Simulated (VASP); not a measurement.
# Mo (Im-3m) in VASP: single point with PBEsol+D4

Aim: the single point of Mo with PBEsol+D4.

Program: VASP 6.6.1. These are calculated values, not measurements. Logs are shortened: lines on timing, memory, paths and dates and some standing lists are left out, and cuts for length are marked.

### 1 The cell of the first run

Symmetry: Im-3m, No. 229, cubic system. The conventional cell has a = 3.117 Å, b = 3.117 Å, c = 3.117 Å, α = 90.00°, β = 90.00°, γ = 90.00°. Within 3.6 Å of Mo (site symmetry m-3m) lie 14 Mo at 2.70 to 3.12 Å.

### 2 Single point, PBEsol+D4

INCAR reads:

```
PREC = Accurate ; ENCUT = 500
EDIFF = 1E-6 ; ISMEAR = 0
SIGMA = 0.1 ; LREAL = False
LASPH = True ; NELM = 120
ALGO = Normal ; ISIF = 2
LWAVE = False ; LCHARG = False
GGA = PS ; IVDW = 13
NBANDS = 13 ; GGA_COMPAT = False
```

KPOINTS reads:

```
Automatic mesh
0
Gamma
  18 18 18
```

POSCAR reads:

```
Mo
1.0
   -1.5583631751      1.5583631751      1.5583631751
    1.5583631751     -1.5583631751      1.5583631751
    1.5583631751      1.5583631751     -1.5583631751
Mo
1
Direct
    0.0000000000      0.0000000000      0.0000000000
```

Potentials or basis: VASP PAW PBE potentials, release 64 (Mo_sv).

On the command line:

```bash
$ cat potpaw_PBE.64/Mo_sv/POTCAR > POTCAR
$ mpirun -np 1 vasp_std > vasp.out
```

OUTCAR:

```text
PREC = Accurate
   ENCUT = 500
   EDIFF = 1E-6
   ISMEAR = 0
   LREAL = False
   LASPH = True
   NELM = 120
   ISIF = 2
   GGA = PS
   IVDW = 13

 ion  position               nearest neighbor table
   1  0.000  0.000  0.000-

  LATTYP: Found a body centered cubic cell.
 ALAT       =     3.1167263502

  Lattice vectors:

 A1 = (  -1.5583631751,   1.5583631751,   1.5583631751)
 A2 = (   1.5583631751,  -1.5583631751,   1.5583631751)
 A3 = (   1.5583631751,   1.5583631751,  -1.5583631751)

Analysis of symmetry for initial positions (statically):
=====================================================================
 Subroutine PRICEL returns:
 Original cell was already a primitive cell.

 Routine SETGRP: Setting up the symmetry group for a
 body centered cubic supercell.

 Subroutine GETGRP returns: Found 48 space group operations
 (whereof 48 operations were pure point group operations)
 out of a pool of 48 trial point group operations.

The static configuration has the point symmetry O_h .

Analysis of symmetry for dynamics (positions and initial velocities):
=====================================================================
 Subroutine PRICEL returns:
 Original cell was already a primitive cell.

 Routine SETGRP: Setting up the symmetry group for a
 body centered cubic supercell.

 Subroutine GETGRP returns: Found 48 space group operations
 (whereof 48 operations were pure point group operations)
 out of a pool of 48 trial point group operations.

The dynamic configuration has the point symmetry O_h .

 Subroutine INISYM returns: Found 48 space group operations
 (whereof 48 operations are pure point group operations),
 and found     1 'primitive' translations

----------------------------------------------------------------------------------------

                                     Primitive cell

  volume of cell :      15.1379

  direct lattice vectors                    reciprocal lattice vectors
    -1.558363175  1.558363175  1.558363175     0.000000000  0.320849471  0.320849471
     1.558363175 -1.558363175  1.558363175     0.320849471  0.000000000  0.320849471
     1.558363175  1.558363175 -1.558363175     0.320849471  0.320849471  0.000000000

  length of vectors
     2.699164196  2.699164196  2.699164196     0.453749673  0.453749673  0.453749673

  position of ions in fractional coordinates (direct lattice)
     0.000000000  0.000000000  0.000000000

  ion indices of the primitive-cell ions
   primitive index   ion index
                 1           1

----------------------------------------------------------------------------------------

 KPOINTS: Automatic mesh

Automatic generation of k-mesh.
 Grid dimensions read from file:
 generate k-points for:   18   18   18

 Generating k-lattice:

  Cartesian coordinates                     Fractional coordinates (reciprocal lattice)
     0.000000000  0.017824971  0.017824971     0.055555556  0.000000000  0.000000000
     0.017824971  0.000000000  0.017824971     0.000000000  0.055555556  0.000000000
     0.017824971  0.017824971  0.000000000     0.000000000  0.000000000  0.055555556

  Length of vectors
     0.025208315  0.025208315  0.025208315

  Shift w.r.t. Gamma in fractional coordinates (k-lattice)
     0.000000000  0.000000000  0.000000000

 Subroutine IBZKPT returns following result:
 ===========================================

 Found    195 irreducible k-points:

 Following reciprocal coordinates:
            Coordinates               Weight
  0.000000  0.000000  0.000000      1.000000
  0.055556  0.000000  0.000000     12.000000
  0.111111  0.000000  0.000000     12.000000
  0.166667  0.000000  0.000000     12.000000
  0.222222  0.000000  0.000000     12.000000
  0.277778  0.000000  0.000000     12.000000
[... 16 lines left out ...]
  0.333333  0.111111  0.000000     48.000000
  0.388889  0.111111  0.000000     48.000000
 [... further k-points ...]
   k-points           NKPTS =    195   k-points in BZ     NKDIM =    195   number of bands    NBANDS=     13
   number of dos      NEDOS =    301   number of ions     NIONS =      1
   total plane-waves  NPLWV =   8000
   dimension x,y,z NGX =    20 NGY =   20 NGZ =   20
   dimension x,y,z NGXF=    40 NGYF=   40 NGZF=   40
   ions per type =               1
   NGX,Y,Z   is equivalent  to a cutoff of  12.32, 12.32, 12.32 a.u.
   NGXF,Y,Z  is equivalent  to a cutoff of  24.64, 24.64, 24.64 a.u.
 SYSTEM =  unknown system
   PREC   = accura    normal or accurate (medium, high low for compatibility)
   ISTART =      0    job   : 0-new  1-cont  2-samecut
   ICHARG =      2    charge: 1-file 2-atom 10-const
   ISPIN  =      1    spin polarized calculation?
   LNONCOLLINEAR =      F non collinear calculations
   LSORBIT =      F    spin-orbit coupling
   LASPH  =      T    aspherical Exc in radial PAW
   ENCUT  =  500.0 eV  36.75 Ry    6.06 a.u.   4.92  4.92  4.92*2*pi/ulx,y,z
   NELM   =    120;   NELMIN=  2; NELMDL= -5     # of ELM steps
   EDIFF  = 0.1E-05   stopping-criterion for ELM
   LREAL  =      F    real-space projection
   EDIFFG = 0.1E-04   stopping-criterion for IOM
   NSW    =      0    number of steps for IOM
   IBRION =     -1    ionic relax: 0-MD 1-quasi-New 2-CG
   NFREE  =      0    steps in history (QN), initial steepest desc. (CG)
   ISIF   =      2    stress and relaxation
   ISYM   =      2    0-nonsym 1-usesym 2-fastsym
   POTIM  = 0.5000    time-step for ionic-motion
   TEBEG  =    0.0;   TEEND  =   0.0 temperature during run
   PSTRESS=    0.0 pullay stress
   NELECT =      14.0000    total number of electrons
   NUPDOWN=      -1.0000    fix difference up-down
   EMIN   =  10.00;   EMAX   =-10.00  energy-range for DOS
   EFERMI =   0.00;   METHOD = LEGACY
   ISMEAR =     0;   SIGMA  =   0.10  broadening in eV -4-tet -1-fermi 0-gaus
   EFERMI_NEDOS =   21; number of points for ismear=-14 and -15
   IALGO  =     38    algorithm
   IMIX   =      4    mixing-type and parameters
     AMIX     =   0.40;   BMIX     =  1.00
     AMIX_MAG =   1.60;   BMIX_MAG =  1.00
  volume/ion in A,a.u.               =      15.14       102.16
  Fermi-wavevector in a.u.,A,eV,Ry     =   1.595005  3.014123 34.613798  2.544042
  Thomas-Fermi vector in A             =   2.692991
   LORBIT       =      0    0 simple, 1 ext, 2 COOP (PROOUT), +10 PAW based schemes
   GGA     = PS    functional components
   LHFCALC =     F    Hartree Fock is set to
   AEXX    =    0.0000 exact exchange contribution
   IVDW    =    13    specifies the selected vdW correction
   LEPSILON=     F    determine dielectric tensor
   LRPA    =     F    only Hartree local field effects (RPA)
 non-spin polarized calculation
 Gauss-broadening in eV      SIGMA  =   0.10
  energy-cutoff  :      500.00
  volume of cell :       15.14
 maximum number of plane-waves:       395
   NGX =  9   NGY =  9   NGZ =  9

 number of electron      13.9999997 magnetization

 Free energy of the ion-electron system (eV)
  ---------------------------------------------------
  ext. energy  EPLUGINS =         0.00000000
  ---------------------------------------------------
  free energy    TOTEN  =       -11.77523965 eV

  energy without entropy =      -11.77303903  energy(sigma->0) =      -11.77413934

 E-fermi :  13.0107     XC(G=0): -13.7109

 val. band max:       13.0048095089   @ k =  -0.3889   0.4444   0.2778
 cond. band min:      13.0310023683   @ k =   0.3889   0.1111   0.0000
 fundamental gap:      0.0261928594
 Fermi energy:        13.0107140377

 k-point     1 :       0.0000    0.0000    0.0000
  band No.  band energies     occupation
      1     -48.2121      2.00000
      2     -21.4208      2.00000
      3     -21.4208      2.00000
      4     -21.4208      2.00000
      5       5.5991      2.00000
      6      11.5576      2.00000
      7      11.5576      2.00000
      8      11.5576      2.00000
      9      14.6937      0.00000
     10      14.6937      0.00000
     11      27.8416      0.00000
     12      27.8416      0.00000
     13      27.8416      0.00000

 k-point     2 :       0.0556    0.0000    0.0000
  band No.  band energies     occupation
      1     -48.2032      2.00000
      2     -21.4715      2.00000
      3     -21.4363      2.00000
      4     -21.4212      2.00000
      5       5.7419      2.00000
      6      11.4754      2.00000
      7      11.5443      2.00000
      8      11.6921      2.00000
      9      14.5693      0.00000
     10      14.6953      0.00000
     11      27.9528      0.00000
     12      28.0826      0.00000
     13      28.1400      0.00000

 k-point     3 :       0.1111    0.0000    0.0000
  band No.  band energies     occupation
      1     -48.1774      2.00000
      2     -21.6160      2.00000
      3     -21.4807      2.00000
      4     -21.4224      2.00000
      5       6.1482      2.00000
      6      11.2477      2.00000
      7      11.4858      2.00000
      8      12.0901      2.00000
      9      14.2976      0.00000
     10      14.7059      0.00000
     11      28.2228      0.00000
     12      28.7847      0.00000
     13      28.8891      0.00000

 k-point     4 :       0.1667    0.0000    0.0000
  band No.  band energies     occupation
      1     -48.1377      2.00000
      2     -21.8334      2.00000
      3     -21.5481      2.00000
      4     -21.4243      2.00000
      5       6.7423      2.00000
      6      10.9207      2.00000
      7      11.3651      2.00000
      8      12.7349      1.99990
      9      14.0904      0.00000
     10      14.7395      0.00000
     11      28.4315      0.00000
     12      29.6630      0.00000
     13      29.8941      0.00000

 k-point     5 :       0.2222    0.0000    0.0000
  band No.  band energies     occupation
      1     -48.0886      2.00000
      2     -22.0938      2.00000
      3     -21.6298      2.00000
      4     -21.4267      2.00000
      5       7.3621      2.00000
      6      10.5503      2.00000
      7      11.2940      2.00000
      8      13.5964      0.00000
      9      14.0812      0.00000
     10      14.8105      0.00000
     11      28.2280      0.00000
     12      29.8220      0.00000
     13      31.3408      0.00000
[... 257 lines left out ...]
 k-point    22 :       0.2778    0.1111    0.0000
  band No.  band energies     occupation
      1     -47.9725      2.00000
      2     -22.6086      2.00000
      3     -21.8293      2.00000
      4     -21.4968      2.00000
      5       8.1795      2.00000
      6       9.9354      2.00000
      7      11.5924      2.00000
      8      14.1961      0.00000
      9      15.3618      0.00000
     10      16.5597      0.00000
     11      26.8553      0.00000
     12      27.9649      0.00000
     13      32.6338      0.00000

 k-point    23 :       0.3333    0.1111    0.0000
  band No.  band energies     occupation
      1     -47.9339      2.00000
      2     -22.7764      2.00000
      3     -21.9082      2.00000
      4     -21.5006      2.00000
      5       8.0254      2.00000
      6       9.7203      2.00000
      7      12.3786      2.00000
      8      14.4867      0.00000
      9      15.5445      0.00000
     10      17.7308      0.00000
     11      25.9410      0.00000
     12      26.7318      0.00000
     13      31.3317      0.00000

 k-point    24 :       0.3889    0.1111    0.0000
  band No.  band energies     occupation
      1     -47.9085      2.00000
      2     -22.8844      2.00000
      3     -21.9596      2.00000
      4     -21.5030      2.00000
      5       7.8735      2.00000
      6       9.5883      2.00000
      7      13.0310      0.77417
      8      14.6137      0.00000
      9      15.8168      0.00000
     10      18.6479      0.00000
     11      25.1139      0.00000
     12      25.9193      0.00000
     13      30.3789      0.00000

 [... further k-points ...]

------------------------ aborting loop because EDIFF is reached ----------------------------------------

  DFT-D4 for vdW energy calculation

  Edisp (eV):   -0.36647

  FORCE on cell =-STRESS in cart. coord.  units (eV):
  Direction    XX          YY          ZZ          XY          YZ          ZX
  --------------------------------------------------------------------------------------
  -------------------------------------------------------------------------------------
  Total       0.05431     0.05431     0.05431     0.00000     0.00000    -0.00000
  in kB       5.74852     5.74852     5.74852     0.00000     0.00000    -0.00000
  external pressure =        5.75 kB  Pullay stress =        0.00 kB

 VOLUME and BASIS-vectors are now :
 -----------------------------------------------------------------------------
  energy-cutoff  :      500.00
  volume of cell :       15.14
      direct lattice vectors                 reciprocal lattice vectors
    -1.558363175  1.558363175  1.558363175     0.000000000  0.320849471  0.320849471
     1.558363175 -1.558363175  1.558363175     0.320849471  0.000000000  0.320849471
     1.558363175  1.558363175 -1.558363175     0.320849471  0.320849471  0.000000000

 POSITION                                       TOTAL-FORCE (eV/Angst)
 -----------------------------------------------------------------------------------
      0.00000      0.00000      0.00000        -0.000000     -0.000000      0.000000
 -----------------------------------------------------------------------------------
    total drift:                                0.000000     -0.000000      0.000000

  FREE ENERGIE OF THE ION-ELECTRON SYSTEM (eV)
  ---------------------------------------------------
  free  energy   TOTEN  =       -12.1417118890 eV

  energy  without entropy=      -12.1395112722  energy(sigma->0) =      -12.14061158
```

Wall time 26 s (1 thread of Intel Xeon 8481C, shared host); peak memory 0.15 GiB.

What came out:

* Free energy: -12.1417 eV
* Pressure: 0.6 GPa
* Band gap on the k mesh: zero (bands 7 and 8 overlap by 5.63 eV)
* Dispersion energy per atom: -0.366 eV

Caveat: the PAW data sets were made with another functional, which shifts forces and pressure a little.

The gap in the log of VASP goes by the Fermi energy; the results here count the filled bands.